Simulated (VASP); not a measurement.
Au:

```xyz
3
Lattice="3.8375 0.0000 0.0000 -1.9188 3.3234 0.0000 0.0000 0.0000 4.3538" Properties=species:S:1:pos:R:3 pbc="T T T"
Au    0.8650    0.0000    1.4513
Au   -0.4325    0.7491    2.9025
Au    1.4863    2.5743    0.0000
```

* Program: VASP 6.6.1
* Task: relaxation of cell and atoms
* Functional: PBEsol
* Potentials or basis: VASP PAW PBE potentials, release 64 (Au)
* Cutoff: 500 eV
* k mesh: 6 × 6 × 4
* Occupations: gaussian, width 0.1 eV
* Spin: no spin polarisation

At the start: pressure 85.9 GPa; volume 18.51 Å³/atom.

Q: How do energy, volume and symmetry change on relaxing?

A: Over 16 steps the energy falls by 2998.1 meV/atom and the volume is 19.49 Å³/atom (+5.3 %); space group P3_121 (No. 152, to 0.1 Å) before, Pm-3m (No. 221, to 0.1 Å).

The path:
```tsv
step	energy change (eV)	largest force (eV/Å)	pressure (GPa)	volume (Å³)
1	0.0000	19.4180	85.93	55.53
2	-0.8379	0.1526	-9.81	176.06
3	-2.2598	0.3050	-8.51	151.80
4	-2.9375	0.3800	-8.95	138.61
5	-6.2381	0.0934	-16.11	91.12
6	-8.1578	0.3764	-14.08	71.94
7	-8.3663	2.2643	-2.32	63.40
8	-8.4299	1.2103	-8.74	66.68
9	-8.4369	1.4294	-7.40	65.84
10	-8.4364	1.4913	-7.02	65.62
11	-8.8501	1.2395	1.09	58.81
12	-8.8786	1.0336	5.78	56.56
13	-8.9797	0.2953	1.88	57.72
14	-8.9865	0.0681	2.37	57.46
15	-8.9889	0.0742	-1.80	59.35
16	-8.9944	0.0139	0.02	58.47
```

Final structure:
```xyz
3
Lattice="3.8363 0.0000 0.0000 -1.9181 3.3223 0.0000 0.0000 0.0000 4.5879" Properties=species:S:1:pos:R:3 pbc="T T T"
Au   -0.6405    3.3223    1.5293
Au    3.1974    1.1065    3.0586
Au    1.2793    2.2158    0.0000
```

Caveat: the k points lie up to 0.34 Å⁻¹ apart in the final cell, too coarse for converged energies and pressures of a metal; the PAW data sets were made with another functional, which shifts forces and pressure a little.

Timing: the PBEsol cell relaxation behind this (3 atoms in its input) took 7.5 min on one MPI rank of Intel Xeon 8481C. The command was `mpirun -np 1 vasp_std > vasp.out`. The host was shared with other jobs.
